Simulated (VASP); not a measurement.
# MnAl2B3 (P6/mmm) in VASP: a series of runs

Runs on MnAl2B3. Level: PBE. Tasks: single point.

All numbers are computed with VASP 6.6.1; they aren't measurements. Logs are shortened: lines on timing, memory, paths and dates and some standing lists are left out, and cuts for length are marked.

### Step 1. The cell of the first run

Symmetry: P6/mmm, No. 191, hexagonal system. Conventional cell: a = 4.570 Å, b = 4.570 Å, c = 3.594 Å, α = 90.00°, β = 90.00°, γ = 120.00°. Mn (site symmetry 6/mmm) has 6 Al at 2.64 Å and 12 B at 2.91 Å and 2 Mn at 3.59 Å within 3.6 Å. Within 2.9 Å of Al (site symmetry -6m2) lie 6 B at 2.23 Å and 3 Al at 2.64 Å and 3 Mn at 2.64 Å. B (site symmetry mmm) has 4 Al at 2.23 Å and 4 B at 2.29 Å and 4 Mn at 2.91 Å within 3.0 Å.

The cell was generated, and may not be a known phase.

### Step 2. Single point, PBE, collinear spin, ferromagnetic start

Input file INCAR:

```
ALGO     = Normal         # electronic algorithm
EDIFF    = 1E-6           # SCF threshold, eV
ENCUT    = 500            # plane-wave cutoff, eV
GGA      = PE             # functional
GGA_COMPAT= False        
ISIF     = 2              # what is computed and relaxed
ISMEAR   = 0              # smearing method
ISPIN    = 2              # spin polarisation
LASPH    = True           # aspherical terms in the spheres
LCHARG   = False          # write CHGCAR
LMAXMIX  = 4              # l up to which the mixer works
LORBIT   = 11             # projections on sites
LREAL    = False          # projectors in reciprocal space
LWAVE    = False          # write WAVECAR
MAGMOM   = 4 0 0 0 0 0    # initial moments
NBANDS   = 27             # bands
NELM     = 200            # most SCF steps
PREC     = Accurate       # precision mode
SIGMA    = 0.2            # smearing width, eV
```

Input file KPOINTS:

```
k-points
0
Gamma
  4 4 5
```

Input file POSCAR:

```
MnAl2B3
1.0
    4.5701234748     -0.0000000028      0.0000000000
   -2.2850617350      3.9578430290      0.0000000000
    0.0000000000      0.0000000000      3.5942698454
Mn Al B
1 2 3
Direct
    0.0000000000      0.0000000000      0.0000000000
    0.6666666667      0.3333333333      0.0000000000
    0.3333333333      0.6666666667      0.0000000000
    0.5000000000      0.0000000000      0.5000000000
    0.0000000000      0.5000000000      0.5000000000
    0.5000000000      0.5000000000      0.5000000000
```

Potentials or basis: VASP PAW PBE potentials, release 64 (Mn_pv, Al, B).

Launch:

```
> cat potpaw_PBE.64/Mn_pv/POTCAR potpaw_PBE.64/Al/POTCAR potpaw_PBE.64/B/POTCAR > POTCAR
> mpirun -np 1 vasp_std > vasp.out
```

OUTCAR:

```text
EDIFF = 1E-6
   ENCUT = 500
   GGA = PE
   ISIF = 2
   ISMEAR = 0
   ISPIN = 2
   LASPH = True
   LORBIT = 11
   LREAL = False
   NELM = 200
   PREC = Accurate

 ion  position               nearest neighbor table
   1  0.000  0.000  0.000-   2 2.64   3 2.64   2 2.64   3 2.64   2 2.64   3 2.64
   2  0.667  0.333  0.000-   5 2.23   5 2.23   4 2.23   4 2.23   6 2.23   6 2.23   3 2.64   3 2.64
                             1 2.64   1 2.64   1 2.64   3 2.64
   3  0.333  0.667  0.000-   5 2.23   5 2.23   4 2.23   4 2.23   6 2.23   6 2.23   2 2.64   2 2.64
                             1 2.64   1 2.64   1 2.64   2 2.64
   4  0.500  0.000  0.500-   2 2.23   3 2.23   2 2.23   3 2.23
   5  0.000  0.500  0.500-   2 2.23   3 2.23   2 2.23   3 2.23
   6  0.500  0.500  0.500-   2 2.23   3 2.23   2 2.23   3 2.23

  LATTYP: Found a hexagonal cell.
 ALAT       =     4.5701234748
 C/A-ratio  =     0.7864710582

  Lattice vectors:

 A1 = (   4.5701234748,  -0.0000000028,   0.0000000000)
 A2 = (  -2.2850617350,   3.9578430290,   0.0000000000)
 A3 = (   0.0000000000,   0.0000000000,   3.5942698454)

Analysis of symmetry for initial positions (statically):
=====================================================================
 Subroutine PRICEL returns:
 Original cell was already a primitive cell.

 Routine SETGRP: Setting up the symmetry group for a
 hexagonal supercell.

 Subroutine GETGRP returns: Found 24 space group operations
 (whereof 24 operations were pure point group operations)
 out of a pool of 24 trial point group operations.

The static configuration has the point symmetry D_6h.

Analysis of symmetry for dynamics (positions and initial velocities):
=====================================================================
 Subroutine PRICEL returns:
 Original cell was already a primitive cell.

 Routine SETGRP: Setting up the symmetry group for a
 hexagonal supercell.

 Subroutine GETGRP returns: Found 24 space group operations
 (whereof 24 operations were pure point group operations)
 out of a pool of 24 trial point group operations.

The dynamic configuration has the point symmetry D_6h.

Analysis of structural, dynamic, and magnetic symmetry:
=====================================================================
 Subroutine PRICEL returns:
 Original cell was already a primitive cell.

 Routine SETGRP: Setting up the symmetry group for a
 hexagonal supercell.

[... 131 lines left out ...]
 Gauss-broadening in eV      SIGMA  =   0.20
  energy-cutoff  :      500.00
  volume of cell :       65.01
 maximum number of plane-waves:      1675
 NGX is ok and might be reduce to    36
   NGX = 17   NGY = 17   NGZ = 13

 number of electron      27.9999999 magnetization       3.6195002

 Free energy of the ion-electron system (eV)
  ---------------------------------------------------
  ext. energy  EPLUGINS =         0.00000000
  ---------------------------------------------------
  free energy    TOTEN  =       -31.74398089 eV

  energy without entropy =      -31.67960778  energy(sigma->0) =      -31.71179434

 E-fermi :   8.1924     XC(G=0): -11.4325

 val. band max:        8.1743113146   @ k =   0.2500   0.0000   0.2000
 cond. band min:       8.2144076223   @ k =   0.2500   0.0000   0.2000
 fundamental gap:      0.0400963078
 Fermi energy:         8.1923909641

 spin component 1

 k-point     1 :       0.0000    0.0000    0.0000
  band No.  band energies     occupation
      1     -41.5558      1.00000
      2     -41.4159      1.00000
      3     -41.4159      1.00000
      4      -5.0981      1.00000
      5       1.2242      1.00000
      6       2.1229      1.00000
[... 337 lines left out ...]
     25      16.0381      0.00000
     26      16.2589      0.00000
 Fermi energy:         8.1923909641

 spin component 2

 k-point     1 :       0.0000    0.0000    0.0000
  band No.  band energies     occupation
      1     -37.9277      1.00000
      2     -37.9277      1.00000
      3     -37.7529      1.00000
      4      -5.0222      1.00000
      5       1.2989      1.00000
      6       2.3953      1.00000
[... 337 lines left out ...]
     25      16.5248      0.00000
     26      16.8180      0.00000
 [bands above 26 left out]

------------------------ aborting loop because EDIFF is reached ----------------------------------------

  FORCE on cell =-STRESS in cart. coord.  units (eV):
  Direction    XX          YY          ZZ          XY          YZ          ZX
  --------------------------------------------------------------------------------------
  -------------------------------------------------------------------------------------
  Total       -0.0226624     -0.0226624     -0.0602000      0.0000000     -0.0000000      0.0000000
  in kB       -0.5584962     -0.5584962     -1.4835762      0.0000000     -0.0000000      0.0000000
  external PRESSURE =      -0.8668562 kB  Pullay stress =       0.0000000 kB

 VOLUME and BASIS-vectors are now :
 -----------------------------------------------------------------------------
  energy-cutoff  :      500.00
  volume of cell :       65.01
      direct lattice vectors                 reciprocal lattice vectors
     4.570123475 -0.000000003  0.000000000     0.218812469  0.126331438  0.000000000
    -2.285061735  3.957843029  0.000000000     0.000000000  0.252662875  0.000000000
     0.000000000  0.000000000  3.594269845     0.000000000  0.000000000  0.278220624

 POSITION                                       TOTAL-FORCE (eV/Angst)
 -----------------------------------------------------------------------------------
      0.00000      0.00000      0.00000         0.000000      0.000000      0.000000
      2.28506      1.31928      0.00000         0.000000      0.000000     -0.000000
      0.00000      2.63856      0.00000        -0.000000     -0.000000      0.000000
      2.28506     -0.00000      1.79713         0.000000      0.000000      0.000000
     -1.14253      1.97892      1.79713        -0.000000      0.000000      0.000000
      1.14253      1.97892      1.79713        -0.000000      0.000000      0.000000
 -----------------------------------------------------------------------------------
    total drift:                                0.000000     -0.000000     -0.000000

  FREE ENERGIE OF THE ION-ELECTRON SYSTEM (eV)
  ---------------------------------------------------
  free  energy   TOTEN  =       -31.7439808903 eV

  energy  without entropy=      -31.6796077834  energy(sigma->0) =      -31.71179434

 total charge

# of ion       s       p       d       tot
------------------------------------------
    1        0.245   6.171   5.124  11.540
    2        0.365   0.462   0.000   0.827
    3        0.365   0.462   0.000   0.827
    4        0.719   0.957   0.000   1.676
    5        0.719   0.957   0.000   1.676
    6        0.719   0.957   0.000   1.676
--------------------------------------------------
tot          3.131   9.968   5.124  18.223

 magnetization (x)

# of ion       s       p       d       tot
------------------------------------------
    1        0.020   0.023   3.359   3.402
    2       -0.010  -0.007   0.000  -0.017
    3       -0.010  -0.007   0.000  -0.017
    4        0.031   0.005   0.000   0.037
    5        0.031   0.005   0.000   0.037
    6        0.031   0.005   0.000   0.037
--------------------------------------------------
tot          0.094   0.025   3.359   3.478
```

OSZICAR:

```text
N       E                     dE             d eps       ncg     rms          rms(c)
DAV:   1     0.158245348210E+03    0.15825E+03   -0.13223E+04  1328   0.978E+02
DAV:   2    -0.276962007179E+02   -0.18594E+03   -0.17453E+03  1392   0.258E+02
[... 13 lines left out ...]
DAV:  16    -0.317439445334E+02   -0.11515E-03   -0.95198E-04  1378   0.173E-01    0.146E-01
DAV:  17    -0.317440453030E+02   -0.10077E-03   -0.13717E-04  1427   0.840E-02    0.980E-02
DAV:  18    -0.317440273917E+02    0.17911E-04   -0.31393E-05  1476   0.446E-02    0.709E-02
DAV:  19    -0.317439840647E+02    0.43327E-04   -0.64186E-05  1465   0.619E-02    0.357E-02
DAV:  20    -0.317439812159E+02    0.28488E-05   -0.13567E-05  1480   0.191E-02    0.177E-02
DAV:  21    -0.317439808903E+02    0.32565E-06   -0.37319E-06  1002   0.104E-02
   1 F= -.31743981E+02 E0= -.31711794E+02  d E =-.643731E-01  mag=     3.6181
```

It took 76 s on 1 thread of Intel Xeon 8481C, shared host; peak memory 0.22 GiB.

Results:

```yaml
Free_energy: -31.7440 eV
Pressure: -0.1 GPa
Net_moment: 3.62 μB per cell
Site_moments: Mn +3.40; Al -0.02; B +0.04 μB
Valence_electrons_inside_the_program's_atomic_spheres: Mn 11.54; Al 0.83; B 1.68
```

Caveat: the k points lie up to 0.40 Å⁻¹ apart; a cell with one magnetic atom can't hold antiferromagnetic order, which such compounds often take.

### Step 3. Single point, PBE, collinear spin, ferromagnetic start

This run uses another cell than the first one, of 10.88 Å³/atom.

Input file INCAR:

```
SYSTEM = MnAl2B3
ALGO = Normal ; EDIFF = 1E-6
ENCUT = 500 ; GGA = PE
GGA_COMPAT = .False. ; ISIF = 2
ISMEAR = 0 ; ISPIN = 2
LASPH = .True. ; LCHARG = .False.
LMAXMIX = 4 ; LORBIT = 11
LREAL = .False. ; LWAVE = .False.
MAGMOM = 4 0 0 0 0 0 ; NBANDS = 27
NELM = 200 ; PREC = Accurate
SIGMA = 0.2
```

Input file KPOINTS:

```
k-points
0
Gamma
  4 4 4
  0 0 0
```

Input file POSCAR:

```
MnAl2B3
1.0
    4.5783719412      0.0000000000      0.0000000000
   -2.2891859706      3.9649864091      0.0000000000
    0.0000000000      0.0000000000      3.5947000981
Mn Al B
1 2 3
Direct
    0.0000000000      0.0000000000      0.5000000000
    0.6666666667      0.3333333333      0.5000112558
    0.3333333333      0.6666666667      0.4999887442
    0.5000000000      0.0000000000      0.0000000000
    0.0000000000      0.5000000000      0.0000000000
    0.5000000000      0.5000000000      0.0000000000
```

Potentials or basis: VASP PAW PBE potentials, release 64 (Mn_pv, Al, B).

Launch:

```
> cat potpaw_PBE.64/Mn_pv/POTCAR potpaw_PBE.64/Al/POTCAR potpaw_PBE.64/B/POTCAR > POTCAR
> mpirun -np 1 vasp_std > vasp.out
```

Run time: 66 s. Hardware: 1 thread of Intel Xeon (Emerald Rapids), shared host; peak memory 0.23 GiB.

The run converged. Its results:

- Free energy: -31.8090 eV
- Pressure: -0.2 GPa
- Net moment: 3.79 μB per cell
- Site moments: Mn +3.51; Al -0.02; B +0.05 μB
- Valence electrons inside the program's atomic spheres: Mn 11.53; Al 0.83; B 1.68

Stress tensor (GPa, compression positive):
```
-0.13  0.00  0.00
 0.00 -0.13  0.00
 0.00  0.00 -0.36
```

Levels at points of the mesh, in eV from the Fermi level:
Spin up:
```tsv
k point	band 13	band 14	band 15	band 16	band 17	band 18	band 19	band 20
(0.00, 0.00, 0.00)	-2.41	-1.35	-1.35	-0.92	0.85	0.85	3.05	5.60
(0.50, 0.00, 0.00)	-1.98	-1.12	-0.61	1.11	1.56	1.75	1.96	2.56
(0.00, 0.00, 0.50)	-1.91	-0.47	-0.47	-0.16	-0.16	0.80	0.80	0.92
(0.50, 0.00, 0.50)	-2.18	-1.71	-1.50	0.66	1.83	2.33	3.22	3.68
```
Spin down:
```csv
k point,band 8,band 9,band 10,band 11,band 12,band 13,band 14,band 15,band 16,band 17
"(0.00, 0.00, 0.00)",-4.36,-3.77,-3.77,-2.11,0.56,0.91,0.91,0.99,0.99,1.29
"(0.50, 0.00, 0.00)",-3.47,-1.84,-1.15,-1.07,-0.55,-0.30,0.15,1.60,1.95,2.40
"(0.00, 0.00, 0.50)",-4.12,-3.27,-3.27,-3.12,-3.12,0.91,1.04,1.04,1.32,2.00
"(0.50, 0.00, 0.50)",-5.04,-4.12,-4.12,-1.46,-0.11,0.86,1.34,1.52,1.83,2.61
```

Caveat: the k points lie up to 0.44 Å⁻¹ apart; a cell with one magnetic atom can't hold antiferromagnetic order, which such compounds often take.
